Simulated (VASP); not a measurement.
# V2H: single point with PBEsol

Crystal: V2H.

```
CELL_PARAMETERS angstrom
2.23000 -1.50000 0.00000
2.23000 1.50000 0.00000
-0.42747 0.00000 4.43947
ATOMIC_POSITIONS crystal
V 0.75000 0.75000 0.75000
V 0.25000 0.25000 0.25000
H 0.50000 0.50000 0.00000
```

```yaml
Program: VASP 6.6.1
Task: single point
Functional: PBEsol
Potentials_or_basis: VASP PAW PBE potentials, release 64 (V_sv, H)
Cutoff: 520 eV
k_mesh: 8 × 8 × 4
Occupations: gaussian, width 0.1 eV
Spin: collinear spin, ferromagnetic start
Starting_moments: "[2.0, 2.0, 0.0] μB"
```

- Pressure: -8.1 GPa
- Largest force: 1.855 eV/Å
- Net moment: 0.00 μB per cell
- Valence electrons inside the program's atomic spheres: V 11.62; H 0.61

Forces in eV/Å, atoms in the order of the input:
```
V    1.181  0.000 -1.430
V   -1.181  0.000  1.430
H    0.000  0.000  0.000
```

Stress tensor (GPa, compression positive):
```
 -4.21   0.00  -8.18
  0.00 -12.79   0.00
 -8.18   0.00  -7.34
```

Levels at points of the mesh, in eV from the Fermi level:
Spin up:
| k point | band 11 | band 12 | band 13 | band 14 | band 15 | band 16 |
| --- | --- | --- | --- | --- | --- | --- |
| (0.00, 0.00, 0.00) | -1.40 | -1.03 | 0.00 | 0.00 | 0.63 | 1.25 |
| (0.50, 0.00, 0.00) | -1.65 | -1.39 | -0.84 | -0.52 | 1.50 | 1.55 |
| (0.50, 0.50, 0.00) | -2.70 | -1.03 | -0.48 | 1.24 | 2.35 | 3.03 |
| (0.00, 0.00, 0.50) | -0.85 | -0.51 | -0.32 | -0.31 | 1.24 | 1.33 |
| (0.50, 0.00, 0.50) | -1.72 | -1.05 | -0.59 | 1.22 | 1.30 | 2.27 |
| (0.50, 0.50, 0.50) | -2.08 | -1.56 | 0.38 | 0.78 | 0.83 | 1.04 |
Spin down:
```tsv
k point	band 11	band 12	band 13	band 14	band 15	band 16
(0.00, 0.00, 0.00)	-1.40	-1.03	0.00	0.00	0.63	1.25
(0.50, 0.00, 0.00)	-1.65	-1.39	-0.84	-0.52	1.50	1.55
(0.50, 0.50, 0.00)	-2.70	-1.03	-0.48	1.24	2.36	3.04
(0.00, 0.00, 0.50)	-0.85	-0.51	-0.32	-0.31	1.24	1.33
(0.50, 0.00, 0.50)	-1.72	-1.05	-0.59	1.22	1.30	2.27
(0.50, 0.50, 0.50)	-2.08	-1.56	0.38	0.78	0.83	1.04
```

It took 73 s on 1 thread of Intel(R) Xeon(R) Platinum 8488C (Sapphire Rapids), on a shared host, peak memory 0.21 GiB.

Caveat: the stress differs along the axes, from -13 to -4 GPa; the moments typed at the start vanished in this run; the PAW data sets were made with another functional, which shifts forces and pressure a little.
